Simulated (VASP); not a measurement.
# WS2 (P-1) in VASP: single point with LDA

Aim: the single point of WS2 with LDA.

Program: VASP 6.6.1. These are calculated values, not measurements. Logs are shortened: lines on timing, memory, paths and dates and some standing lists are left out, and cuts for length are marked.

## 1. The cell of the first run

The typed cell holds 6 atoms: a = 3.129 Å, b = 3.129 Å, c = 12.189 Å, α = 94.93°, β = 94.00°, γ = 119.85°.

## 2. Single point, LDA (engineering shear strain xz -0.0700, engineering shear strain yz -0.1400)

Input file INCAR:

```
PREC = Accurate ; ENCUT = 520
EDIFF = 1E-6 ; ISMEAR = 0
SIGMA = 0.05 ; LREAL = False
LASPH = True ; NELM = 80
ALGO = Normal ; ISIF = 2
LWAVE = False ; LCHARG = False
GGA = CA ; NBANDS = 35
```

Input file KPOINTS:

```
Automatic mesh
0
Gamma
  12 12 4
```

Input file POSCAR:

```
WS2
1.0
    3.1265905160      0.0000000000     -0.1094306681
   -1.5632952580      2.7077068141     -0.1348241430
   -0.4253208758     -0.8506417516     12.1520250223
W S
2 4
Direct
    0.5037250385      0.8881374843      0.2474611596
    0.4962749615      0.1118625157      0.7525388404
    0.0874292892      0.3631842769      0.6233244243
    0.7614188025      0.4724435660      0.1180820148
    0.2385811975      0.5275564340      0.8819179852
    0.9125707108      0.6368157231      0.3766755757
```

Potentials or basis: VASP PAW LDA potentials, release 64 (W_sv, S).

Command:

```bash
$ cat potpaw_LDA.64/W_sv/POTCAR potpaw_LDA.64/S/POTCAR > POTCAR
$ mpirun -np 1 vasp_std > vasp.out
```

OUTCAR:

```text
PREC = Accurate
   ENCUT = 520
   EDIFF = 1E-6
   ISMEAR = 0
   LREAL = False
   LASPH = True
   NELM = 80
   ISIF = 2
   GGA = CA

 ion  position               nearest neighbor table
   1  0.504  0.888  0.247-   6 2.38   4 2.38   6 2.39   4 2.39   4 2.39   6 2.39
   2  0.496  0.112  0.753-   3 2.38   5 2.38   3 2.39   5 2.39   5 2.39   3 2.39
   3  0.087  0.363  0.623-   2 2.38   2 2.39   2 2.39
   4  0.761  0.472  0.118-   1 2.38   1 2.39   1 2.39
   5  0.239  0.528  0.882-   2 2.38   2 2.39   2 2.39
   6  0.913  0.637  0.377-   1 2.38   1 2.39   1 2.39

  LATTYP: Found a triclinic cell.
 ALAT       =     3.1285049666
 B/A-ratio  =     1.7310099303
 C/A-ratio  =     4.0955492737
 COS(alpha) =     0.0087155975
 COS(beta)  =     0.1788537434
 COS(gamma) =     0.8653219184

  Lattice vectors:

 A1 = (  -3.1265905160,   0.0000000000,   0.1094306681)
 A2 = (  -4.6898857740,   2.7077068141,  -0.0253934749)
 A3 = (  -2.7012696402,  -4.5647718766, -11.6635154001)

Analysis of symmetry for initial positions (statically):
=====================================================================
 Subroutine PRICEL returns:
 Original cell was already a primitive cell.

 Routine SETGRP: Setting up the symmetry group for a
 triclinic supercell.

 Subroutine GETGRP returns: Found  2 space group operations
 (whereof  2 operations were pure point group operations)
 out of a pool of  2 trial point group operations.

The static configuration has the point symmetry S_2 .

Analysis of symmetry for dynamics (positions and initial velocities):
=====================================================================
 Subroutine PRICEL returns:
 Original cell was already a primitive cell.

 Routine SETGRP: Setting up the symmetry group for a
 triclinic supercell.

 Subroutine GETGRP returns: Found  2 space group operations
 (whereof  2 operations were pure point group operations)
 out of a pool of  2 trial point group operations.

The dynamic configuration has the point symmetry S_2 .

 Subroutine INISYM returns: Found  2 space group operations
 (whereof  2 operations are pure point group operations),
 and found     1 'primitive' translations

----------------------------------------------------------------------------------------

                                     Primitive cell

  volume of cell :     102.2476

  direct lattice vectors                    reciprocal lattice vectors
     3.126590516  0.000000000 -0.109430668     0.320686630  0.186356933  0.024269017
    -1.563295258  2.707706814 -0.134824143     0.000910401  0.371137005  0.026011454
    -0.425320876 -0.850641752 12.152025022     0.002897928  0.005795856  0.082797949

  length of vectors
     3.128504967  3.129496094 12.189183786     0.371695852  0.372048520  0.083051131

  position of ions in fractional coordinates (direct lattice)
     0.503725039  0.888137484  0.247461160
     0.496274961  0.111862516  0.752538840
     0.087429289  0.363184277  0.623324424
     0.761418803  0.472443566  0.118082015
     0.238581197  0.527556434  0.881917985
     0.912570711  0.636815723  0.376675576

  ion indices of the primitive-cell ions
   primitive index   ion index
                 1           1
                 2           2
                 3           3
                 4           4
                 5           5
                 6           6

----------------------------------------------------------------------------------------

 KPOINTS: Automatic mesh

Automatic generation of k-mesh.
 Grid dimensions read from file:
 generate k-points for:   12   12    4

 Generating k-lattice:

  Cartesian coordinates                     Fractional coordinates (reciprocal lattice)
     0.026723886  0.015529744  0.002022418     0.083333333  0.000000000  0.000000000
     0.000075867  0.030928084  0.002167621     0.000000000  0.083333333  0.000000000
     0.000724482  0.001448964  0.020699487    -0.000000000  0.000000000  0.250000000

  Length of vectors
     0.030974654  0.031004043  0.020762783

  Shift w.r.t. Gamma in fractional coordinates (k-lattice)
     0.000000000  0.000000000  0.000000000

 Subroutine IBZKPT returns following result:
 ===========================================

 Found    292 irreducible k-points:

 Following reciprocal coordinates:
            Coordinates               Weight
  0.000000  0.000000  0.000000      1.000000
  0.083333 -0.000000  0.000000      2.000000
  0.166667 -0.000000  0.000000      2.000000
  0.250000  0.000000  0.000000      2.000000
  0.333333 -0.000000  0.000000      2.000000
  0.416667 -0.000000  0.000000      2.000000
[... 16 lines left out ...]
  0.250000  0.166667  0.000000      2.000000
  0.333333  0.166667  0.000000      2.000000
 [... further k-points ...]
   k-points           NKPTS =    292   k-points in BZ     NKDIM =    292   number of bands    NBANDS=     35
   number of dos      NEDOS =    301   number of ions     NIONS =      6
   total plane-waves  NPLWV =  55296
   dimension x,y,z NGX =    24 NGY =   24 NGZ =   96
   dimension x,y,z NGXF=    48 NGYF=   48 NGZF=  192
   ions per type =               2   4
   NGX,Y,Z   is equivalent  to a cutoff of  12.75, 12.75, 13.09 a.u.
   NGXF,Y,Z  is equivalent  to a cutoff of  25.51, 25.50, 26.19 a.u.
 SYSTEM =  unknown system
   PREC   = accura    normal or accurate (medium, high low for compatibility)
   ISTART =      0    job   : 0-new  1-cont  2-samecut
   ICHARG =      2    charge: 1-file 2-atom 10-const
   ISPIN  =      1    spin polarized calculation?
   LNONCOLLINEAR =      F non collinear calculations
   LSORBIT =      F    spin-orbit coupling
   LASPH  =      T    aspherical Exc in radial PAW
   ENCUT  =  520.0 eV  38.22 Ry    6.18 a.u.   5.82  5.82 22.66*2*pi/ulx,y,z
   NELM   =     80;   NELMIN=  2; NELMDL= -5     # of ELM steps
   EDIFF  = 0.1E-05   stopping-criterion for ELM
   LREAL  =      F    real-space projection
   EDIFFG = 0.1E-04   stopping-criterion for IOM
   NSW    =      0    number of steps for IOM
   IBRION =     -1    ionic relax: 0-MD 1-quasi-New 2-CG
   NFREE  =      0    steps in history (QN), initial steepest desc. (CG)
   ISIF   =      2    stress and relaxation
   ISYM   =      2    0-nonsym 1-usesym 2-fastsym
   POTIM  = 0.5000    time-step for ionic-motion
   TEBEG  =    0.0;   TEEND  =   0.0 temperature during run
   PSTRESS=    0.0 pullay stress
   NELECT =      52.0000    total number of electrons
   NUPDOWN=      -1.0000    fix difference up-down
   EMIN   =  10.00;   EMAX   =-10.00  energy-range for DOS
   EFERMI =   0.00;   METHOD = LEGACY
   ISMEAR =     0;   SIGMA  =   0.05  broadening in eV -4-tet -1-fermi 0-gaus
   EFERMI_NEDOS =   21; number of points for ismear=-14 and -15
   IALGO  =     38    algorithm
   IMIX   =      4    mixing-type and parameters
     AMIX     =   0.40;   BMIX     =  1.00
     AMIX_MAG =   1.60;   BMIX_MAG =  1.00
  volume/ion in A,a.u.               =      17.04       115.00
  Fermi-wavevector in a.u.,A,eV,Ry     =   1.306747  2.469394 23.233150  1.707588
  Thomas-Fermi vector in A             =   2.437528
   LORBIT       =      0    0 simple, 1 ext, 2 COOP (PROOUT), +10 PAW based schemes
   GGA     = CA    functional components
   LHFCALC =     F    Hartree Fock is set to
   AEXX    =    0.0000 exact exchange contribution
   IVDW    =     0    specifies the selected vdW correction
   LEPSILON=     F    determine dielectric tensor
   LRPA    =     F    only Hartree local field effects (RPA)
 non-spin polarized calculation
 Gauss-broadening in eV      SIGMA  =   0.05
  energy-cutoff  :      520.00
  volume of cell :      102.25
 maximum number of plane-waves:      2775
   NGX = 11   NGY = 11   NGZ = 45

 number of electron      52.0000005 magnetization

 Free energy of the ion-electron system (eV)
  ---------------------------------------------------
  ext. energy  EPLUGINS =         0.00000000
  ---------------------------------------------------
  free energy    TOTEN  =       -52.47063250 eV

  energy without entropy =      -52.47063250  energy(sigma->0) =      -52.47063250

 E-fermi :   8.3132     XC(G=0): -11.4611

 val. band max:        7.9773059141   @ k =   0.0000   0.0000   0.0000
 cond. band min:       8.7676748395   @ k =  -0.1667  -0.1667   0.2500
 fundamental gap:      0.7903689254
 Fermi energy:         8.3132345063

 k-point     1 :       0.0000    0.0000    0.0000
  band No.  band energies     occupation
      1     -66.2741      2.00000
      2     -66.2741      2.00000
      3     -30.8371      2.00000
      4     -30.8370      2.00000
      5     -30.6229      2.00000
      6     -30.6229      2.00000
[... 27 lines left out ...]
     34      10.5417      0.00000
     35      12.6812      0.00000

 k-point     2 :       0.0833   -0.0000    0.0000
  band No.  band energies     occupation
      1     -66.2726      2.00000
      2     -66.2726      2.00000
      3     -30.8320      2.00000
      4     -30.8319      2.00000
      5     -30.6496      2.00000
      6     -30.6496      2.00000
[... 27 lines left out ...]
     34      10.4982      0.00000
     35      13.2492      0.00000

 k-point     3 :       0.1667   -0.0000    0.0000
  band No.  band energies     occupation
      1     -66.2686      2.00000
      2     -66.2686      2.00000
      3     -30.8180      2.00000
      4     -30.8179      2.00000
      5     -30.7254      2.00000
      6     -30.7254      2.00000
[... 27 lines left out ...]
     34      11.0048      0.00000
     35      14.3587      0.00000
[... 723 lines left out ...]
 k-point    23 :       0.2500    0.1667    0.0000
  band No.  band energies     occupation
      1     -66.2556      2.00000
      2     -66.2556      2.00000
      3     -30.9271      2.00000
      4     -30.9271      2.00000
      5     -30.7727      2.00000
      6     -30.7727      2.00000
[... 27 lines left out ...]
     34      12.3935      0.00000
     35      14.2690      0.00000

 k-point    24 :       0.3333    0.1667    0.0000
  band No.  band energies     occupation
      1     -66.2521      2.00000
      2     -66.2521      2.00000
      3     -30.9760      2.00000
      4     -30.9760      2.00000
      5     -30.7675      2.00000
      6     -30.7675      2.00000
[... 27 lines left out ...]
     34      12.4732      0.00000
     35      13.1404      0.00000

 [... further k-points ...]
[... 5 lines left out ...]
  --------------------------------------------------------------------------------------
  -------------------------------------------------------------------------------------
  Total        0.4663073      0.0495416      1.3495467     -0.2738198     -0.5840008      0.2444865
  in kB        7.3068430      0.7762969     21.1468377     -4.2906427     -9.1510505      3.8310017
  external PRESSURE =       9.7433259 kB  Pullay stress =       0.0000000 kB

 VOLUME and BASIS-vectors are now :
 -----------------------------------------------------------------------------
  energy-cutoff  :      520.00
  volume of cell :      102.25
      direct lattice vectors                 reciprocal lattice vectors
     3.126590516  0.000000000 -0.109430668     0.320686630  0.186356933  0.024269017
    -1.563295258  2.707706814 -0.134824143     0.000910401  0.371137005  0.026011454
    -0.425320876 -0.850641752 12.152025022     0.002897928  0.005795856  0.082797949

 POSITION                                       TOTAL-FORCE (eV/Angst)
 -----------------------------------------------------------------------------------
      0.08127      2.19432      2.83229        -0.000042     -0.001248     -0.000298
      1.05670     -0.33725      9.07548         0.000042      0.001248      0.000298
     -0.55952      0.45317      7.51612        -0.009246     -0.000644     -0.047386
      1.59185      1.17879      1.28792        -0.004248     -0.002183     -0.037349
     -0.45388      0.67827     10.61985         0.004248      0.002183      0.037349
      1.69750      1.40389      4.39165         0.009246      0.000644      0.047386
 -----------------------------------------------------------------------------------
    total drift:                               -0.000000      0.000000     -0.000000

  FREE ENERGIE OF THE ION-ELECTRON SYSTEM (eV)
  ---------------------------------------------------
  free  energy   TOTEN  =       -52.4706324980 eV

  energy  without entropy=      -52.4706324980  energy(sigma->0) =      -52.47063250
```

Run time: 8.5 min. Hardware: 1 thread of Oxide Virtual Turin-like, shared host; peak memory 0.75 GiB.

Results:

```yaml
Free_energy: -52.4706 eV
Pressure: 1.0 GPa
Largest_force: 0.048 eV/Å
Band_gap_on_the_k_mesh: 0.79 eV (least direct gap 1.88 eV)
```

Forces in eV/Å, atoms in the order of the input:
```
W    0.000 -0.001  0.000
W    0.000  0.001  0.000
S   -0.009 -0.001 -0.047
S   -0.004 -0.002 -0.037
S    0.004  0.002  0.037
S    0.009  0.001  0.047
```

Caveat: the cell differs from its parent crystal (engineering shear strain xz -0.0700, engineering shear strain yz -0.1400); spin-orbit coupling is left out, which moves the levels of the heavy elements.
